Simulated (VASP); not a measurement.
# NiO2 in VASP: further runs

Runs on NiO2. Level: PBEsol. Tasks: single point.

All numbers are computed with VASP 6.6.1; they aren't measurements. Logs are shortened: lines on timing, memory, paths and dates and some standing lists are left out, and cuts for length are marked.

**1. The cell of the first run**

The typed cell holds 3 atoms: a = 7.160 Å, b = 7.160 Å, c = 7.160 Å, α = 22.59°, β = 22.59°, γ = 22.59°.

**2. Single point, PBEsol, collinear spin, ferromagnetic start (atoms moved at random)**

The input, INCAR:

```
PREC = Accurate
ENCUT = 520
EDIFF = 1E-6
ISMEAR = -1
SIGMA = 0.05
LREAL = F
LASPH = T
NELM = 150
ALGO = Normal
ISIF = 2
LWAVE = F
LCHARG = F
ISPIN = 2
MAGMOM = 1 0 0
LORBIT = 11
LMAXMIX = 4
GGA = PS
NBANDS = 22
KPAR = 2
```

The input, KPOINTS:

```
regular mesh
0
Gamma
  11 11 11
```

The input, POSCAR:

```
NiO2
1.0
    1.4021288975      0.8095194964      6.9742947559
   -1.4021288975      0.8095194964      6.9742947559
    0.0000000000     -1.6190389928      6.9742947559
Ni O
1 2
Direct
   -0.0072500000      0.0156030000     -0.0008730000
    0.3931080000      0.3745410000      0.3668200000
    0.6162770000      0.6126440000      0.6299220000
```

Potentials or basis: VASP PAW PBE potentials, release 64 (Ni, O).

On the command line:

```bash
$ cat potpaw_PBE.64/Ni/POTCAR potpaw_PBE.64/O/POTCAR > POTCAR
$ mpirun -np 2 vasp_std > vasp.out
```

OUTCAR:

```text
PREC = Accurate
   ENCUT = 520
   EDIFF = 1E-6
   ISMEAR = -1
   LREAL = F
   LASPH = T
   NELM = 150
   ISIF = 2
   ISPIN = 2
   LORBIT = 11
   GGA = PS

 ion  position               nearest neighbor table
   1  0.993  0.016  0.999-   2 1.79   2 1.86   3 1.88   2 1.88   3 1.94   3 1.95
   2  0.393  0.375  0.367-   1 1.79   1 1.86   1 1.88
   3  0.616  0.613  0.630-   1 1.88   1 1.94   1 1.95

  LATTYP: Found a trigonal (rhomboedric) cell.
 ALAT       =     7.1597538088
 COS(alpha) =     0.9232974685

  Lattice vectors:

 A1 = (   1.4021288975,   0.8095194964,   6.9742947559)
 A2 = (  -1.4021288975,   0.8095194964,   6.9742947559)
 A3 = (   0.0000000000,  -1.6190389928,   6.9742947559)

Analysis of symmetry for initial positions (statically):
=====================================================================
 Subroutine PRICEL returns:
 Original cell was already a primitive cell.

 Routine SETGRP: Setting up the symmetry group for a
 trigonal (rhombohedral) supercell.

 Subroutine GETGRP returns: Found  1 space group operations
 (whereof  1 operations were pure point group operations)
 out of a pool of 12 trial point group operations.

The static configuration has the point symmetry C_1 .

Analysis of symmetry for dynamics (positions and initial velocities):
=====================================================================
 Subroutine PRICEL returns:
 Original cell was already a primitive cell.

 Routine SETGRP: Setting up the symmetry group for a
 trigonal (rhombohedral) supercell.

 Subroutine GETGRP returns: Found  1 space group operations
 (whereof  1 operations were pure point group operations)
 out of a pool of 12 trial point group operations.

The dynamic configuration has the point symmetry C_1 .

Analysis of structural, dynamic, and magnetic symmetry:
=====================================================================
 Subroutine PRICEL returns:
 Original cell was already a primitive cell.

 Routine SETGRP: Setting up the symmetry group for a
 trigonal (rhombohedral) supercell.

 Subroutine GETGRP returns: Found  1 space group operations
 (whereof  1 operations were pure point group operations)
 out of a pool of 12 trial point group operations.

The overall configuration has the point symmetry C_1 .

 Subroutine INISYM returns: Found  1 space group operations
 (whereof  1 operations are pure point group operations),
 and found     1 'primitive' translations

----------------------------------------------------------------------------------------

                                     Primitive cell

  volume of cell :      47.4971

  direct lattice vectors                    reciprocal lattice vectors
     1.402128897  0.809519496  6.974294756     0.356600596  0.205883450  0.047794558
    -1.402128897  0.809519496  6.974294756    -0.356600596  0.205883450  0.047794558
     0.000000000 -1.619038993  6.974294756     0.000000000 -0.411766900  0.047794558

  length of vectors
     7.159753809  7.159753809  7.159753809     0.414531422  0.414531422  0.414531422

  position of ions in fractional coordinates (direct lattice)
     0.992750000  0.015603000  0.999127000
     0.393108000  0.374541000  0.366820000
     0.616277000  0.612644000  0.629922000

  ion indices of the primitive-cell ions
   primitive index   ion index
                 1           1
                 2           2
                 3           3

----------------------------------------------------------------------------------------

 KPOINTS: regular mesh

Automatic generation of k-mesh.
 Grid dimensions read from file:
 generate k-points for:   11   11   11

 Generating k-lattice:

  Cartesian coordinates                     Fractional coordinates (reciprocal lattice)
     0.032418236  0.018716677  0.004344960     0.090909091  0.000000000 -0.000000000
    -0.032418236  0.018716677  0.004344960     0.000000000  0.090909091 -0.000000000
     0.000000000 -0.037433355  0.004344960    -0.000000000 -0.000000000  0.090909091

  Length of vectors
     0.037684675  0.037684675  0.037684675

  Shift w.r.t. Gamma in fractional coordinates (k-lattice)
     0.000000000  0.000000000  0.000000000

 Subroutine IBZKPT returns following result:
 ===========================================

 Found    666 irreducible k-points:

 Following reciprocal coordinates:
            Coordinates               Weight
  0.000000  0.000000  0.000000      1.000000
  0.090909 -0.000000 -0.000000      2.000000
 -0.000000  0.090909 -0.000000      2.000000
 -0.000000 -0.000000  0.090909      2.000000
  0.181818 -0.000000 -0.000000      2.000000
 -0.000000  0.181818 -0.000000      2.000000
[... 16 lines left out ...]
 -0.090909 -0.181818  0.000000      2.000000
  0.090909 -0.000000  0.181818      2.000000
 [... further k-points ...]
   k-points           NKPTS =    666   k-points in BZ     NKDIM =    666   number of bands    NBANDS=     22
   number of dos      NEDOS =    301   number of ions     NIONS =      3
   total plane-waves  NPLWV = 157464
   dimension x,y,z NGX =    54 NGY =   54 NGZ =   54
   dimension x,y,z NGXF=   108 NGYF=  108 NGZF=  108
   ions per type =               1   2
   NGX,Y,Z   is equivalent  to a cutoff of  12.54, 12.54, 12.54 a.u.
   NGXF,Y,Z  is equivalent  to a cutoff of  25.08, 25.08, 25.08 a.u.
 SYSTEM =  unknown system
   PREC   = accura    normal or accurate (medium, high low for compatibility)
   ISTART =      0    job   : 0-new  1-cont  2-samecut
   ICHARG =      2    charge: 1-file 2-atom 10-const
   ISPIN  =      2    spin polarized calculation?
   LNONCOLLINEAR =      F non collinear calculations
   LSORBIT =      F    spin-orbit coupling
   LASPH  =      T    aspherical Exc in radial PAW
   ENCUT  =  520.0 eV  38.22 Ry    6.18 a.u.  13.31 13.31 13.31*2*pi/ulx,y,z
   NELM   =    150;   NELMIN=  2; NELMDL= -5     # of ELM steps
   EDIFF  = 0.1E-05   stopping-criterion for ELM
   LREAL  =      F    real-space projection
   EDIFFG = 0.1E-04   stopping-criterion for IOM
   NSW    =      0    number of steps for IOM
   IBRION =     -1    ionic relax: 0-MD 1-quasi-New 2-CG
   NFREE  =      0    steps in history (QN), initial steepest desc. (CG)
   ISIF   =      2    stress and relaxation
   ISYM   =      2    0-nonsym 1-usesym 2-fastsym
   POTIM  = 0.5000    time-step for ionic-motion
   TEBEG  =    0.0;   TEEND  =   0.0 temperature during run
   PSTRESS=    0.0 pullay stress
   NELECT =      22.0000    total number of electrons
   NUPDOWN=      -1.0000    fix difference up-down
   EMIN   =  10.00;   EMAX   =-10.00  energy-range for DOS
   EFERMI =   0.00;   METHOD = LEGACY
   ISMEAR =    -1;   SIGMA  =   0.05  broadening in eV -4-tet -1-fermi 0-gaus
   EFERMI_NEDOS =   21; number of points for ismear=-14 and -15
   IALGO  =     38    algorithm
   IMIX   =      4    mixing-type and parameters
     AMIX     =   0.40;   BMIX     =  1.00
     AMIX_MAG =   1.60;   BMIX_MAG =  1.00
  volume/ion in A,a.u.               =      15.83       106.84
  Fermi-wavevector in a.u.,A,eV,Ry     =   1.266660  2.393641 21.829569  1.604428
  Thomas-Fermi vector in A             =   2.399849
   LORBIT       =     11    0 simple, 1 ext, 2 COOP (PROOUT), +10 PAW based schemes
   GGA     = PS    functional components
   LHFCALC =     F    Hartree Fock is set to
   AEXX    =    0.0000 exact exchange contribution
   IVDW    =     0    specifies the selected vdW correction
   LEPSILON=     F    determine dielectric tensor
   LRPA    =     F    only Hartree local field effects (RPA)
 spin polarized calculation
  energy-cutoff  :      520.00
  volume of cell :       47.50
 maximum number of plane-waves:      1296
 NGX is ok and might be reduce to    54
   NGX = 27   NGY = 27   NGZ = 27

 number of electron      22.0000000 magnetization      -0.0001366

 number of electron      22.0000000 magnetization       0.0000271

 Free energy of the ion-electron system (eV)
  ---------------------------------------------------
  ext. energy  EPLUGINS =         0.00000000
  ---------------------------------------------------
  free energy    TOTEN  =       -18.60849334 eV

  energy without entropy =      -18.60849098  energy(sigma->0) =      -18.60849216

 E-fermi :  -0.5353     XC(G=0):  -7.9991

 val. band max:       -1.1091954207   @ k =   0.4545   0.3636  -0.4545
 cond. band min:      -0.0178707245   @ k =   0.3636   0.3636   0.0909
 fundamental gap:      1.0913246962
 Fermi energy:        -0.5353124749

 spin component 1

 k-point     1 :       0.0000    0.0000    0.0000
  band No.  band energies     occupation
      1     -20.4144      1.00000
      2     -18.1209      1.00000
      3      -6.5162      1.00000
      4      -6.3976      1.00000
      5      -6.3694      1.00000
      6      -3.1932      1.00000
[... 14 lines left out ...]
     21      22.6552      0.00000
     22      23.0382      0.00000

 k-point     2 :       0.0909   -0.0000   -0.0000
  band No.  band energies     occupation
      1     -20.3094      1.00000
      2     -18.1192      1.00000
      3      -6.5687      1.00000
      4      -6.3145      1.00000
      5      -6.2755      1.00000
      6      -3.5302      1.00000
[... 14 lines left out ...]
     21      20.7374      0.00000
     22      23.1075      0.00000

 k-point     3 :      -0.0000    0.0909   -0.0000
  band No.  band energies     occupation
      1     -20.3099      1.00000
      2     -18.1183      1.00000
      3      -6.5263      1.00000
      4      -6.3819      1.00000
      5      -6.2755      1.00000
      6      -3.4959      1.00000
[... 14 lines left out ...]
     21      20.7789      0.00000
     22      23.0276      0.00000
[... 476 lines left out ...]
 k-point    23 :      -0.0909   -0.1818    0.0000
  band No.  band energies     occupation
      1     -20.1122      1.00000
      2     -18.1123      1.00000
      3      -6.5791      1.00000
      4      -6.3581      1.00000
      5      -6.0809      1.00000
      6      -3.9254      1.00000
[... 14 lines left out ...]
     21      19.7656      0.00000
     22      22.6803      0.00000

 k-point    24 :       0.0909   -0.0000    0.1818
  band No.  band energies     occupation
      1     -20.1122      1.00000
      2     -18.1123      1.00000
      3      -6.5789      1.00000
      4      -6.3581      1.00000
      5      -6.0810      1.00000
      6      -3.9254      1.00000
[... 14 lines left out ...]
     21      19.7669      0.00000
     22      22.6897      0.00000

 [... further k-points ...]

 spin component 2

 k-point     1 :       0.0000    0.0000    0.0000
  band No.  band energies     occupation
      1     -20.4144      1.00000
      2     -18.1209      1.00000
      3      -6.5162      1.00000
      4      -6.3976      1.00000
      5      -6.3695      1.00000
      6      -3.1933      1.00000
[... 14 lines left out ...]
     21      22.6553      0.00000
     22      23.0383      0.00000

 k-point     2 :       0.0909   -0.0000   -0.0000
  band No.  band energies     occupation
      1     -20.3094      1.00000
      2     -18.1192      1.00000
      3      -6.5687      1.00000
      4      -6.3146      1.00000
      5      -6.2755      1.00000
      6      -3.5303      1.00000
[... 14 lines left out ...]
     21      20.7374      0.00000
     22      23.1076      0.00000

 k-point     3 :      -0.0000    0.0909   -0.0000
  band No.  band energies     occupation
      1     -20.3099      1.00000
      2     -18.1184      1.00000
      3      -6.5263      1.00000
      4      -6.3820      1.00000
      5      -6.2755      1.00000
      6      -3.4959      1.00000
[... 14 lines left out ...]
     21      20.7790      0.00000
     22      23.0277      0.00000
[... 476 lines left out ...]
 k-point    23 :      -0.0909   -0.1818    0.0000
  band No.  band energies     occupation
      1     -20.1122      1.00000
      2     -18.1124      1.00000
      3      -6.5791      1.00000
      4      -6.3581      1.00000
      5      -6.0809      1.00000
      6      -3.9255      1.00000
[... 14 lines left out ...]
     21      19.7656      0.00000
     22      22.6804      0.00000

 k-point    24 :       0.0909   -0.0000    0.1818
  band No.  band energies     occupation
      1     -20.1122      1.00000
      2     -18.1124      1.00000
      3      -6.5789      1.00000
      4      -6.3581      1.00000
      5      -6.0810      1.00000
      6      -3.9255      1.00000
[... 14 lines left out ...]
     21      19.7670      0.00000
     22      22.6897      0.00000

 [... further k-points ...]
[... 5 lines left out ...]
  --------------------------------------------------------------------------------------
  -------------------------------------------------------------------------------------
  Total       -0.7071981     -1.1656806     -1.1683520      0.2423532     -0.6515885     -0.4092231
  in kB      -23.8552995    -39.3208908    -39.4110046      8.1750914    -21.9794697    -13.8039687
  external PRESSURE =     -34.1957316 kB  Pullay stress =       0.0000000 kB

 VOLUME and BASIS-vectors are now :
 -----------------------------------------------------------------------------
  energy-cutoff  :      520.00
  volume of cell :       47.50
      direct lattice vectors                 reciprocal lattice vectors
     1.402128897  0.809519496  6.974294756     0.356600596  0.205883450  0.047794558
    -1.402128897  0.809519496  6.974294756    -0.356600596  0.205883450  0.047794558
     0.000000000 -1.619038993  6.974294756     0.000000000 -0.411766900  0.047794558

 POSITION                                       TOTAL-FORCE (eV/Angst)
 -----------------------------------------------------------------------------------
      1.37009     -0.80134     14.00076         1.199738      0.011295     -2.298530
      0.02603      0.02753      7.91212        -0.859806     -0.345092      0.658775
      0.00509     -0.02503     12.96412        -0.339932      0.333797      1.639755
 -----------------------------------------------------------------------------------
    total drift:                                0.000124     -0.000020      0.005161

  FREE ENERGIE OF THE ION-ELECTRON SYSTEM (eV)
  ---------------------------------------------------
  free  energy   TOTEN  =       -18.6084933442 eV

  energy  without entropy=      -18.6084909815  energy(sigma->0) =      -18.60849216

 total charge

# of ion       s       p       d       tot
------------------------------------------
    1        0.508   0.799   8.214   9.520
    2        1.585   3.334   0.000   4.918
    3        1.592   3.263   0.000   4.855
--------------------------------------------------
tot          3.685   7.395   8.214  19.294

 magnetization (x)

# of ion       s       p       d       tot
------------------------------------------
    1        0.000   0.000  -0.000   0.000
    2       -0.000  -0.000   0.000  -0.000
    3       -0.000  -0.000   0.000  -0.000
--------------------------------------------------
tot         -0.000  -0.000  -0.000  -0.000
```

Run time: 45 min. Hardware: 2 MPI ranks of Intel Xeon 6975P-C (Granite Rapids), shared host; peak memory 1.3 GiB.

What came out:

* Free energy: -18.6085 eV
* Pressure: -3.4 GPa
* Largest force: 2.593 eV/Å
* Band gap on the k mesh: 1.09 eV (least direct gap 1.30 eV)
* Net moment: 0.00 μB per cell
* Valence electrons inside the program's atomic spheres: Ni 9.52; O 4.92, 4.86

Forces on the atoms (eV/Å):
```
Ni   1.200  0.011 -2.299
O   -0.860 -0.345  0.659
O   -0.340  0.334  1.640
```

Stress tensor (GPa, compression positive):
```
-2.39  0.82 -1.38
 0.82 -3.93 -2.20
-1.38 -2.20 -3.94
```

Levels at points of the mesh, in eV from the valence-band top:
Spin up:
```
           k point  band 8  band 9  band 10  band 11  band 12  band 13  band 14  band 15
(0.00, 0.00, 0.00)   -1.27   -0.86    -0.74    -0.15     2.17     2.35     6.94    10.26
```
Spin down:
| k point | band 7 | band 8 | band 9 | band 10 | band 11 | band 12 | band 13 | band 14 | band 15 | band 16 |
| --- | --- | --- | --- | --- | --- | --- | --- | --- | --- | --- |
| (0.00, 0.00, 0.00) | -2.03 | -1.27 | -0.86 | -0.74 | -0.15 | 2.17 | 2.35 | 6.94 | 10.26 | 10.46 |

Caveat: the cell differs from its parent crystal (atoms moved at random); the cell stands under tension; the moments typed at the start vanished in this run; the PAW data sets were made with another functional, which shifts forces and pressure a little. A k mesh can miss the band edges.

**3. Single point, PBEsol, collinear spin, ferromagnetic start**

This run uses another cell than the first one, of 16.47 Å³/atom.

The input, INCAR:

```
ALGO = Normal ; EDIFF = 1E-6
ENCUT = 700 ; GGA = PS
GGA_COMPAT = F ; ISIF = 2
ISMEAR = -1 ; ISPIN = 2
LASPH = T ; LCHARG = F
LMAXMIX = 4 ; LORBIT = 11
LREAL = F ; LWAVE = F
MAGMOM = 1 0 0 ; NBANDS = 26
NELM = 200 ; PREC = Accurate
SIGMA = 0.05
```

The input, KPOINTS:

```
k-points
0
Gamma
  11 11 11
```

The input, POSCAR:

```
NiO2
1.0
    1.4205800779      0.8201722904      7.0660723170
   -1.4205800779      0.8201722904      7.0660723170
    0.0000000000     -1.6403445807      7.0660723170
Ni O
1 2
Direct
    0.0000000000      0.0000000000      0.0000000000
    0.3787890000      0.3787890000      0.3787890000
    0.6212110000      0.6212110000      0.6212110000
```

Potentials or basis: VASP PAW PBE potentials, release 64 (Ni_sv_GW, O).

On the command line:

```bash
$ cat potpaw_PBE.64/Ni_sv_GW/POTCAR potpaw_PBE.64/O/POTCAR > POTCAR
$ mpirun -np 1 vasp_std > vasp.out
```

Wall time 38 min (1 thread of Intel Xeon 6975P-C (Granite Rapids), shared host); peak memory 1.1 GiB.

Results (log left out):

```
Free energy                                           : -19.7036 eV
Pressure                                              : -8.1 GPa
Largest force                                         : 0.944 eV/Å
Band gap on the k mesh                                : 1.18 eV (least direct gap 1.43 eV)
Net moment                                            : 0.00 μB per cell
Valence electrons inside the program's atomic spheres : Ni 16.30; O 4.87
```

Forces on the atoms (eV/Å):
```
Ni   0.000  0.000  0.000
O    0.000  0.000 -0.944
O    0.000  0.000  0.944
```

Stress tensor (GPa, compression positive):
```
-8.88  0.00  0.00
 0.00 -8.88  0.00
 0.00  0.00 -6.40
```

Levels at points of the mesh, in eV from the valence-band top:
Spin up:
| k point | band 13 | band 14 | band 15 | band 16 | band 17 | band 18 |
| --- | --- | --- | --- | --- | --- | --- |
| (0.00, 0.00, 0.00) | -0.89 | -0.89 | -0.10 | 2.25 | 2.25 | 6.93 |
Spin down:
| k point | band 11 | band 12 | band 13 | band 14 | band 15 | band 16 | band 17 | band 18 | band 19 | band 20 |
| --- | --- | --- | --- | --- | --- | --- | --- | --- | --- | --- |
| (0.00, 0.00, 0.00) | -1.82 | -1.14 | -0.89 | -0.89 | -0.10 | 2.25 | 2.25 | 6.93 | 10.11 | 10.18 |

Caveat: the cell stands under tension; the moments typed at the start vanished in this run; the PAW data sets were made with another functional, which shifts forces and pressure a little.
